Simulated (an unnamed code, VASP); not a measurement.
## One calculation of Cu, two programs

```
CELL_PARAMETERS angstrom
0.00000 1.75924 1.75924
1.75924 0.00000 1.75924
1.75924 1.75924 0.00000
ATOMIC_POSITIONS crystal
Cu 0.00000 0.00000 0.00000
```

Alike in both runs: functional LDA; k mesh 18 × 18 × 18; occupations fermi-dirac, width 0.15 eV; no spin polarisation.

The unnamed code relaxed the structure, and its values are those at the end. VASP's run is a single point on that final structure, the one shown.

|  | VASP | unnamed code |
| --- | --- | --- |
| version | VASP 6.6.1 | unnamed code |
| potentials or method | VASP PAW LDA potentials, release 64 (Cu), cutoff 520 eV | scalar-relativistic, plane waves, PAW |
| valence electrons in the cell | 11 | 19 |

The unnamed code gave:

```
gap on the k mesh at the Fermi level (eV) : none
pressure (GPa)                            : 0.0
```

Task: What did VASP give for the same quantities?

Result: gap on the k mesh at the Fermi level (eV): none; pressure (GPa): 0.9.

LDA's correlation is that of Perdew and Zunger in VASP and of Perdew and Wang (1992) in the unnamed code. A gap of «none» marks a metal or a gap that the smearing closes. VASP's potentials hold 11 valence electrons a cell and the unnamed code's 19, so a difference there can come from the potentials and not from the codes.

How long it took:

|  | unnamed code | VASP |
| --- | --- | --- |
| wall time | 5.1 s | not given |
| run on | 3 threads | 1 core |
| processor | Intel Xeon at 2.6 GHz (Ice Lake) | Intel Xeon 6975P-C |
| launch command | `dft run input.yaml --threads 3 --pin off --max-ram 6144MiB --backend cpu --events-out ev --progress --plain --runs-dir out` | `mpirun -np 1 vasp_std > vasp.out` |

Each time is that of a single run on a shared host, so it is rough. The unnamed code's time covers its whole relaxation, of 3 steps. The unnamed code was a development build. These times show the scale of the cost.
